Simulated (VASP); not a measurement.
A run of VASP 6.6.1 is set up as follows.

The input INCAR:

```
PREC     = Accurate       # precision mode
ENCUT    = 600            # plane-wave cutoff, eV
EDIFF    = 1E-6           # SCF threshold, eV
ISMEAR   = 0              # smearing method
SIGMA    = 0.15           # smearing width, eV
LREAL    = False          # projectors in reciprocal space
LASPH    = True           # aspherical terms in the spheres
NELM     = 120            # most SCF steps
ALGO     = Normal         # electronic algorithm
ISIF     = 2              # what is computed and relaxed
LWAVE    = False          # write WAVECAR
LCHARG   = False          # write CHGCAR
GGA      = PE             # functional
NBANDS   = 44             # bands
GGA_COMPAT= False
```

Contents of KPOINTS:

```
regular mesh
0
Gamma
  3 3 3
```

POSCAR

```
TaNb2O5
1.0
   -3.7216157458      3.7216157458      2.3157664178
    3.7216157458     -3.7216157458      2.3157664178
    3.7216157458      3.7216157458     -2.3157664178
Ta Nb O
1 2 5
Direct
    0.0000000000      0.0000000000      0.0000000000
    0.2500000000      0.7500000000      0.5000000000
    0.7500000000      0.2500000000      0.5000000000
   -0.0006655393      0.7323392642      0.7316737249
    0.7323392642      1.0006655393      0.7330048036
    0.2676607358     -0.0006655393      0.2669951964
    1.0006655393      0.2676607358      0.2683262751
    0.5000000000      0.5000000000      0.0000000000
```

Potentials or basis: VASP PAW PBE potentials, release 64 (Ta_pv, Nb_sv, O).

Launch:

```bash
$ cat potpaw_PBE.64/Ta_pv/POTCAR potpaw_PBE.64/Nb_sv/POTCAR potpaw_PBE.64/O/POTCAR > POTCAR
$ mpirun -np 1 vasp_std > vasp.out
```

Q: Predict the band gap on the k mesh.

A: Zero (an odd number of electrons rules out a gap without spin polarisation).

Q: Estimate the pressure.

A: 0.6 GPa.

Q: Predict the largest force.

A: 0.073 eV/Å.

Stress tensor (GPa, compression positive):
```
0.72 0.00 0.00
0.00 0.72 0.00
0.00 0.00 0.27
```

Caveat: the k points lie up to 0.53 Å⁻¹ apart, too coarse for converged energies and pressures of a metal; spin-orbit coupling is left out, which moves the levels of the heavy elements; an odd number of electrons without spin polarisation forces a metal; a magnetic or distorted state may lie lower.

Cost: the PBE single point behind this (8 atoms in its input) took 44 s on one MPI rank of AMD EPYC 9R45 (Zen 5). The host was shared, so the time is rough.
